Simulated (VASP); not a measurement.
# SiO2 in VASP: settings compared, part 2 of 2

VASP 6.6.1. Earlier steps stand in the parts before.

### 3 Relaxation of cell and atoms, LDA

This run uses another cell than the first one, of 14.07 Å³/atom.

Contents of INCAR:

```
PREC = Accurate ; ENCUT = 600
EDIFF = 1E-6 ; ISMEAR = 0
SIGMA = 0.02 ; LREAL = False
LASPH = True ; NELM = 80
ALGO = Normal ; ISIF = 3
LWAVE = False ; LCHARG = False
GGA = CA ; IBRION = 2
NSW = 80 ; EDIFFG = -0.01
```

Contents of KPOINTS:

```
Automatic mesh
0
Gamma
  8 8 8
```

Contents of POSCAR:

```
SiO2
1.0
   -2.3740500000      2.3740500000      3.7440000000
    2.3740500000     -2.3740500000      3.7440000000
    2.3740500000      2.3740500000     -3.7440000000
Si O
2 4
Direct
    0.0000000000      0.0000000000      0.0000000000
    0.7500000000      0.2500000000      0.5000000000
    0.9983800000      0.6250000000      0.8733800000
    0.3750000000      0.2483800000      0.3733800000
    0.7516200000      0.1250000000      0.1266200000
    0.8750000000      0.0016200000      0.6266200000
```

Potentials or basis: VASP PAW LDA potentials, release 64 (Si, O).

Run with:

```sh
> cat potpaw_LDA.64/Si/POTCAR potpaw_LDA.64/O/POTCAR > POTCAR
> mpirun -np 1 vasp_std > vasp.out
```

OUTCAR:

```text
PREC = Accurate
   ENCUT = 600
   EDIFF = 1E-6
   ISMEAR = 0
   LREAL = False
   LASPH = True
   NELM = 80
   ISIF = 3
   GGA = CA
   IBRION = 2
   NSW = 80
   EDIFFG = -0.01

 ion  position               nearest neighbor table
   1  0.000  0.000  0.000-   3 1.62   4 1.62   5 1.62   6 1.62   2 3.02   2 3.02   2 3.02   2 3.02

   2  0.750  0.250  0.500-   3 1.62   4 1.62   5 1.62   6 1.62   1 3.02   1 3.02   1 3.02   1 3.02

   3  0.998  0.625  0.873-   1 1.62   2 1.62
   4  0.375  0.248  0.373-   1 1.62   2 1.62
   5  0.752  0.125  0.127-   1 1.62   2 1.62
   6  0.875  0.002  0.627-   1 1.62   2 1.62

  LATTYP: Found a body centered tetragonal cell.
 ALAT       =     4.7481000000
 C/A-ratio  =     1.5770518734

  Lattice vectors:

 A1 = (  -2.3740500000,   2.3740500000,   3.7440000000)
 A2 = (   2.3740500000,  -2.3740500000,   3.7440000000)
 A3 = (   2.3740500000,   2.3740500000,  -3.7440000000)

Analysis of symmetry for initial positions (statically):
=====================================================================
 Subroutine PRICEL returns:
 Original cell was already a primitive cell.

 Routine SETGRP: Setting up the symmetry group for a
 body centered tetragonal supercell.

 Subroutine GETGRP returns: Found  8 space group operations
 (whereof  4 operations were pure point group operations)
 out of a pool of 16 trial point group operations.

The static configuration has the point symmetry S_4 .
[... 211 lines left out ...]

 number of electron      31.9999996 magnetization

 E-fermi :   0.0146     XC(G=0):  -9.2512

 val. band max:       -0.1496783062   @ k =   0.0000   0.0000   0.0000
 cond. band min:       5.9028199266   @ k =   0.0000   0.0000   0.0000
 fundamental gap:      6.0524982328
 Fermi energy:         0.0146401244

 k-point     1 :       0.0000    0.0000    0.0000
  band No.  band energies     occupation
      1     -19.2270      2.00000
      2     -16.9142      2.00000
      3     -16.9033      2.00000
      4     -16.9033      2.00000
      5      -9.1218      2.00000
      6      -5.6026      2.00000
[... 616 lines left out ...]
  FREE ENERGIE OF THE ION-ELECTRON SYSTEM (eV)
  ---------------------------------------------------
  free  energy   TOTEN  =       -51.8535284766 eV

  energy  without entropy=      -51.8535284766  energy(sigma->0) =      -51.85352848

[... ionic steps 4 to 19 ...]

--------------------------------------- Ionic step       20  -------------------------------------------

 number of electron      32.0000007 magnetization

------------------------ aborting loop because EDIFF is reached ----------------------------------------
[... 75 lines left out ...]
--------------------------------------- Ionic step       22  -------------------------------------------

 number of electron      32.0000010 magnetization

 Free energy of the ion-electron system (eV)
  ---------------------------------------------------
  ext. energy  EPLUGINS =         0.00000000
  ---------------------------------------------------
  free energy    TOTEN  =       -51.88478727 eV

  energy without entropy =      -51.88478727  energy(sigma->0) =      -51.88478727

 E-fermi :  -0.4629     XC(G=0):  -8.8102

 val. band max:       -0.6032502807   @ k =   0.0000   0.0000   0.0000
 cond. band min:       5.1581724360   @ k =   0.0000   0.0000   0.0000
 fundamental gap:      5.7614227167
 Fermi energy:        -0.4628573536

 k-point     1 :       0.0000    0.0000    0.0000
  band No.  band energies     occupation
      1     -19.6049      2.00000
      2     -17.4258      2.00000
      3     -17.4258      2.00000
      4     -17.3568      2.00000
      5      -9.8500      2.00000
      6      -6.1836      2.00000
[... 576 lines left out ...]
  FREE ENERGIE OF THE ION-ELECTRON SYSTEM (eV)
  ---------------------------------------------------
  free  energy   TOTEN  =       -51.8847872720 eV

  energy  without entropy=      -51.8847872720  energy(sigma->0) =      -51.88478727

 reached required accuracy - stopping structural energy minimisation
```

CONTCAR:

```text
SiO2
   1.00000000000000
    -2.4644029426690079    2.4644029426690079    3.6401048871266117
     2.4644029426690079   -2.4644029426690079    3.6401048871266117
     2.4644029426690079    2.4644029426690079   -3.6401048871266117
  Si              O
     2     4
Direct
     0.0000000000000000    0.0000000000000000    0.0000000000000000
     0.7500000000000000    0.2500000000000000    0.5000000000000000
     0.9748487126087455    0.6250000000000000    0.8498487126087455
     0.3750000000000000    0.2248487126087454    0.3498487126087454
     0.7751512873912545    0.1250000000000000    0.1501512873912546
     0.8750000000000000    0.0251512873912545    0.6501512873912545

  0.00000000E+00  0.00000000E+00  0.00000000E+00
  0.00000000E+00  0.00000000E+00  0.00000000E+00
  0.00000000E+00  0.00000000E+00  0.00000000E+00
  0.00000000E+00  0.00000000E+00  0.00000000E+00
  0.00000000E+00  0.00000000E+00  0.00000000E+00
  0.00000000E+00  0.00000000E+00  0.00000000E+00
```

It took 18 min on 1 thread of Intel Xeon Platinum 8259CL at 2.50GHz (Skylake/Cascade Lake), shared host; peak memory 0.26 GiB.

Results:

```
Free energy                           : -51.8848 eV
Relaxed volume                        : 14.74 Å³/atom
Relaxed cell                          : a = 5.040 Å, b = 5.040 Å, c = 5.040 Å, α = 121.45°, β = 121.45°, γ = 87.51°
Space group after relaxing (to 0.1 Å) : I-42d (No. 122)
Energy gained by relaxing             : 7.5 meV/atom
Ionic steps                           : 22
Pressure after relaxing               : 0.0 GPa
Largest force after relaxing          : 0.004 eV/Å
Band gap on the k mesh                : 5.76 eV
```

Forces on the atoms (eV/Å):
```
Si   0.000  0.000  0.000
Si   0.000  0.000  0.000
O    0.000 -0.004  0.000
O   -0.004  0.000  0.000
O    0.000  0.004  0.000
O    0.004  0.000  0.000
```

The path:
```
step  energy change (eV)  largest force (eV/Å)  pressure (GPa)  volume (Å³)
   1              0.0000                0.2582           -2.61        84.41
   2              0.0115                0.2916            4.64        81.63
   3             -0.0138                0.0305            0.36        83.21
   4             -0.0181                0.0404            0.30        83.35
   5             -0.0264                0.0681            0.21        83.73
   6             -0.0232                0.1184           -0.05        84.43
   7             -0.0283                0.0872            0.11        84.01
   8             -0.0312                0.0583            0.37        84.33
   9             -0.0369                0.0190            1.09        85.30
  10             -0.0372                0.1354            2.19        87.26
  11             -0.0384                0.1020            1.83        86.55
  12             -0.0388                0.0977            1.77        86.64
  13             -0.0401                0.0869            1.58        86.91
  14             -0.0422                0.0658            1.19        87.45
  15             -0.0444                0.0233            0.42        88.55
  16             -0.0446                0.0088            0.17        88.92
  17             -0.0446                0.0065            0.13        88.97
  18             -0.0446                0.0051            0.12        88.95
  19             -0.0448                0.0031            0.09        88.89
  20             -0.0449                0.0023            0.03        88.78
  21             -0.0451                0.0136           -0.10        88.55
  22             -0.0451                0.0037            0.04        88.43
```

Final structure:
```
Si O
1.0
    -2.46440    2.46440    3.64010
     2.46440   -2.46440    3.64010
     2.46440    2.46440   -3.64010
Si O
2 4
Direct
  0.00000 0.00000 0.00000
  0.75000 0.25000 0.50000
  0.97485 0.62500 0.84985
  0.37500 0.22485 0.34985
  0.77515 0.12500 0.15015
  0.87500 0.02515 0.65015
```

Levels at points of the mesh, in eV from the valence-band top:
| k point | band 13 | band 14 | band 15 | band 16 | band 17 | band 18 | band 19 | band 20 |
| --- | --- | --- | --- | --- | --- | --- | --- | --- |
| (0.00, 0.00, 0.00) | -1.56 | -0.70 | 0.00 | 0.00 | 5.76 | 8.59 | 10.58 | 10.58 |
| (0.50, 0.00, 0.00) | -1.51 | -0.78 | -0.47 | -0.15 | 8.15 | 8.75 | 9.50 | 10.07 |
| (0.50, 0.50, 0.00) | -0.98 | -0.98 | -0.32 | -0.32 | 8.97 | 8.97 | 10.07 | 10.07 |
| (0.50, 0.50, 0.50) | -1.49 | -1.49 | -0.31 | -0.31 | 8.73 | 8.73 | 10.02 | 10.02 |

A k mesh can miss the band edges.

### 4 Single point, PBE

This run uses another cell than the first one, of 15.54 Å³/atom.

Contents of INCAR:

```
SYSTEM = SiO2
ALGO = Normal
EDIFF = 1E-6
ENCUT = 600
GGA = PE
GGA_COMPAT = .False.
ISIF = 2
ISMEAR = 0
LASPH = .True.
LCHARG = .False.
LREAL = .False.
LWAVE = .False.
NBANDS = 25
NELM = 120
PREC = Accurate
SIGMA = 0.02
```

Contents of KPOINTS:

```
k-points
0
Gamma
  6 6 6
  0 0 0
```

Contents of POSCAR:

```
SiO2
1.0
   -2.5134750946      2.5137050062      3.6892002262
    2.5136789123     -2.5134653957      3.6891775302
    2.5134312470      2.5134215482     -3.6890482905
Si O
2 4
Direct
    0.0195064574     -0.0067275281      0.0124455737
    0.7695012811      0.2432751149      0.5124450747
    0.9864356591      0.6182734142      0.8544460941
    0.3945039306      0.2102055080      0.3544394253
    0.8025221977      0.1183432044      0.1704602446
    0.8945619780      0.0262816971      0.6704499901
```

Potentials or basis: VASP PAW PBE potentials, release 64 (Si, O).

Run with:

```sh
> cat potpaw_PBE.64/Si/POTCAR potpaw_PBE.64/O/POTCAR > POTCAR
> mpirun -np 1 vasp_std > vasp.out
```

OUTCAR:

```text
SYSTEM = SiO2
   EDIFF = 1E-6
   ENCUT = 600
   GGA = PE
   ISIF = 2
   ISMEAR = 0
   LASPH = .True.
   LREAL = .False.
   NELM = 120
   PREC = Accurate

 ion  position               nearest neighbor table
   1  0.020  0.993  0.012-   3 1.63   4 1.63   6 1.63   5 1.63   2 3.12   2 3.12   2 3.12   2 3.12

   2  0.770  0.243  0.512-   4 1.63   3 1.63   5 1.63   6 1.63   1 3.12   1 3.12   1 3.12   1 3.12

   3  0.986  0.618  0.854-   1 1.63   2 1.63
   4  0.395  0.210  0.354-   2 1.63   1 1.63
   5  0.803  0.118  0.170-   2 1.63   1 1.63
   6  0.895  0.026  0.670-   1 1.63   2 1.63

  Warning from LATTYP: Got some problem with cell dimensions!
  Tried to take original basis but could not verify dimensions!
  LATTYP: Found a base centered monoclinic cell.
 ALAT       =     7.1093569557
 B/A-ratio  =     1.0000174438
 C/A-ratio  =     0.7205800379
 COS(beta)  =    -0.6938263598

  Lattice vectors:

 A1 = (   0.0000438476,  -5.0271265544,  -0.0001519357)
 A2 = (  -5.0271101593,   0.0000438475,  -0.0001292397)
 A3 = (   2.5134312470,   2.5134215482,  -3.6890482905)

Analysis of symmetry for initial positions (statically):
=====================================================================
 Subroutine PRICEL returns:
 Original cell was already a primitive cell.

 Routine SETGRP: Setting up the symmetry group for a
 base centered monoclinic supercell.

 Subroutine GETGRP returns: Found  1 space group operations
 (whereof  1 operations were pure point group operations)
 out of a pool of  4 trial point group operations.

The static configuration has the point symmetry C_1 .

Analysis of symmetry for dynamics (positions and initial velocities):
=====================================================================
 Subroutine PRICEL returns:
[... 136 lines left out ...]
     AMIX     =   0.40;   BMIX     =  1.00
     AMIX_MAG =   1.60;   BMIX_MAG =  1.00
  volume/ion in A,a.u.               =      15.54       104.86
  Fermi-wavevector in a.u.,A,eV,Ry     =   1.146221  2.166044 17.875649  1.313823
  Thomas-Fermi vector in A             =   2.282906
   LORBIT       =      0    0 simple, 1 ext, 2 COOP (PROOUT), +10 PAW based schemes
   GGA     = PE    functional components
   LHFCALC =     F    Hartree Fock is set to
   AEXX    =    0.0000 exact exchange contribution
   IVDW    =     0    specifies the selected vdW correction
   LEPSILON=     F    determine dielectric tensor
   LRPA    =     F    only Hartree local field effects (RPA)
 non-spin polarized calculation
 Gauss-broadening in eV      SIGMA  =   0.02
  energy-cutoff  :      600.00
  volume of cell :       93.23
 maximum number of plane-waves:      3126
 NGX is ok and might be reduce to    42

 number of electron      31.9999999 magnetization

 Free energy of the ion-electron system (eV)
  ---------------------------------------------------
  ext. energy  EPLUGINS =         0.00000000
  ---------------------------------------------------
  free energy    TOTEN  =       -47.50761598 eV

  energy without entropy =      -47.50761598  energy(sigma->0) =      -47.50761598

 E-fermi :  -0.5456     XC(G=0):  -8.0049

 val. band max:       -0.6439643419   @ k =   0.0000   0.0000   0.0000
 cond. band min:       5.0893319031   @ k =   0.0000   0.0000   0.0000
 fundamental gap:      5.7332962450
 Fermi energy:        -0.5455794353

 k-point     1 :       0.0000    0.0000    0.0000
  band No.  band energies     occupation
      1     -19.7449      2.00000
      2     -17.7453      2.00000
      3     -17.7453      2.00000
      4     -17.6901      2.00000
      5      -9.8769      2.00000
      6      -6.1319      2.00000
[... 661 lines left out ...]
     24      11.8860      0.00000
     25      12.7040      0.00000

 [... further k-points ...]

------------------------ aborting loop because EDIFF is reached ----------------------------------------

  FORCE on cell =-STRESS in cart. coord.  units (eV):
  Direction    XX          YY          ZZ          XY          YZ          ZX
  --------------------------------------------------------------------------------------
  -------------------------------------------------------------------------------------
  Total       -0.0762046     -0.0762695     -0.0709204      0.0003385     -0.0001306     -0.0000148
  in kB       -1.3095512     -1.3106673     -1.2187450      0.0058178     -0.0022443     -0.0002545
  external PRESSURE =      -1.2796545 kB  Pullay stress =       0.0000000 kB

 VOLUME and BASIS-vectors are now :
 -----------------------------------------------------------------------------
  energy-cutoff  :      600.00
  volume of cell :       93.23
      direct lattice vectors                 reciprocal lattice vectors
    -2.513475095  2.513705006  3.689200226    -0.000001749  0.198916697  0.135524687
     2.513678912 -2.513465396  3.689177530     0.198917957 -0.000002361  0.135525652
     2.513431247  2.513421548 -3.689048291     0.198923177  0.198922528 -0.000011955

 POSITION                                       TOTAL-FORCE (eV/Angst)
 -----------------------------------------------------------------------------------
      2.47902     -2.41624      3.69041         0.000120     -0.000051     -0.000094
     -0.03461      2.61083      1.84589        -0.000013      0.000033      0.000093
      1.22235      3.07318      2.76799        -0.000011     -0.008945      0.000088
      0.42767      1.35418      0.92335        -0.009003     -0.000022      0.000156
     -1.29120      2.14829      2.76842        -0.000080      0.008962     -0.000145
     -0.49727      3.86773      0.92385         0.008987      0.000024     -0.000098
 -----------------------------------------------------------------------------------
    total drift:                               -0.000132      0.000248     -0.000023

  FREE ENERGIE OF THE ION-ELECTRON SYSTEM (eV)
  ---------------------------------------------------
  free  energy   TOTEN  =       -47.5076159769 eV

  energy  without entropy=      -47.5076159769  energy(sigma->0) =      -47.50761598
```

OSZICAR:

```text
N       E                     dE             d eps       ncg     rms          rms(c)
DAV:   1     0.195801498966E+03    0.19580E+03   -0.17230E+04  5600   0.127E+03
DAV:   2    -0.395539149313E+02   -0.23536E+03   -0.22437E+03  7534   0.286E+02
DAV:   3    -0.537666215226E+02   -0.14213E+02   -0.14140E+02  7518   0.718E+01
DAV:   4    -0.539162817199E+02   -0.14966E+00   -0.14958E+00  6815   0.835E+00
DAV:   5    -0.539181529623E+02   -0.18712E-02   -0.18708E-02  7442   0.926E-01    0.203E+01
DAV:   6    -0.475006306215E+02    0.64175E+01   -0.20404E+01  6793   0.285E+01    0.995E+00
DAV:   7    -0.475102912798E+02   -0.96607E-02   -0.71487E-01  7361   0.452E+00    0.352E+00
DAV:   8    -0.475015639769E+02    0.87273E-02   -0.35524E-02  7110   0.159E+00    0.137E+00
DAV:   9    -0.475061959340E+02   -0.46320E-02   -0.22112E-02  6917   0.110E+00    0.287E-01
DAV:  10    -0.475076388814E+02   -0.14429E-02   -0.18191E-03  5985   0.261E-01    0.789E-02
DAV:  11    -0.475076090937E+02    0.29788E-04   -0.48157E-04  7198   0.154E-01    0.226E-02
DAV:  12    -0.475076139622E+02   -0.48685E-05   -0.17117E-05  6538   0.291E-02    0.156E-02
DAV:  13    -0.475076158677E+02   -0.19055E-05   -0.34975E-06  6293   0.136E-02    0.267E-03
DAV:  14    -0.475076159769E+02   -0.10913E-06   -0.19283E-07  5308   0.310E-03
   1 F= -.47507616E+02 E0= -.47507616E+02  d E =-.321561E-14
```

It took 8.1 min on 1 thread of Oxide Virtual Turin-like, shared host; peak memory 0.37 GiB.

What came out:

```
Free energy            : -47.5076 eV
Pressure               : -0.1 GPa
Largest force          : 0.009 eV/Å
Band gap on the k mesh : 5.73 eV
```

Forces in eV/Å, atoms in the order of the input:
```
Si   0.000  0.000  0.000
Si   0.000  0.000  0.000
O    0.000 -0.009  0.000
O   -0.009  0.000  0.000
O    0.000  0.009  0.000
O    0.009  0.000  0.000
```

Levels at points of the mesh, in eV from the valence-band top:
| k point | band 13 | band 14 | band 15 | band 16 | band 17 | band 18 | band 19 | band 20 |
| --- | --- | --- | --- | --- | --- | --- | --- | --- |
| (0.00, 0.00, 0.00) | -1.55 | -0.65 | 0.00 | 0.00 | 5.73 | 8.72 | 10.22 | 10.27 |
| (0.50, 0.00, 0.00) | -1.48 | -0.79 | -0.51 | -0.13 | 7.93 | 8.83 | 9.58 | 10.02 |
| (0.00, 0.50, 0.00) | -1.48 | -0.79 | -0.51 | -0.13 | 7.93 | 8.83 | 9.58 | 10.02 |
| (0.50, 0.50, 0.00) | -0.98 | -0.98 | -0.35 | -0.35 | 8.90 | 8.90 | 10.02 | 10.02 |
| (0.00, 0.00, 0.50) | -0.98 | -0.98 | -0.35 | -0.35 | 8.90 | 8.90 | 10.02 | 10.02 |
| (0.50, 0.00, 0.50) | -1.48 | -0.79 | -0.51 | -0.13 | 7.93 | 8.83 | 9.58 | 10.02 |
| (0.00, 0.50, 0.50) | -1.48 | -0.79 | -0.51 | -0.13 | 7.93 | 8.83 | 9.58 | 10.02 |
| (0.50, 0.50, 0.50) | -1.43 | -1.43 | -0.34 | -0.34 | 8.73 | 8.73 | 10.19 | 10.19 |

A k mesh can miss the band edges. Expect the measured gap to be larger: semilocal functionals such as PBE lack the derivative discontinuity.

### 5 The runs side by side

```csv
task,level,potentials or basis,cell,k mesh,cutoff (eV),gap on the mesh (eV),pressure (GPa)
single point,r2SCAN,"VASP PAW PBE potentials, release 64 (Si, O)","a = 5.060 Å, angles 121.5, 121.5, 87.5°, 6 atoms, atomic positions A",8 × 8 × 8,520,6.55,0.2
relaxation of cell and atoms,LDA,"VASP PAW LDA potentials, release 64 (Si, O)","relaxed from a = 5.029 Å, angles 123.7, 123.7, 83.8°, 6 atoms, atomic positions B",8 × 8 × 8,600,5.76,0.0
single point,PBE,"VASP PAW PBE potentials, release 64 (Si, O)","a = 5.123 Å, angles 121.2, 121.2, 87.9°, 6 atoms, atomic positions C",6 × 6 × 6,600,5.73,-0.1
```

Alike in all rows: no spin polarisation; smearing gaussian 0.02 eV.

Caveats: the PAW data sets were made with another functional, which shifts forces and pressure a little (at least some runs).

Absolute energies hang on the potentials; compare differences alone.
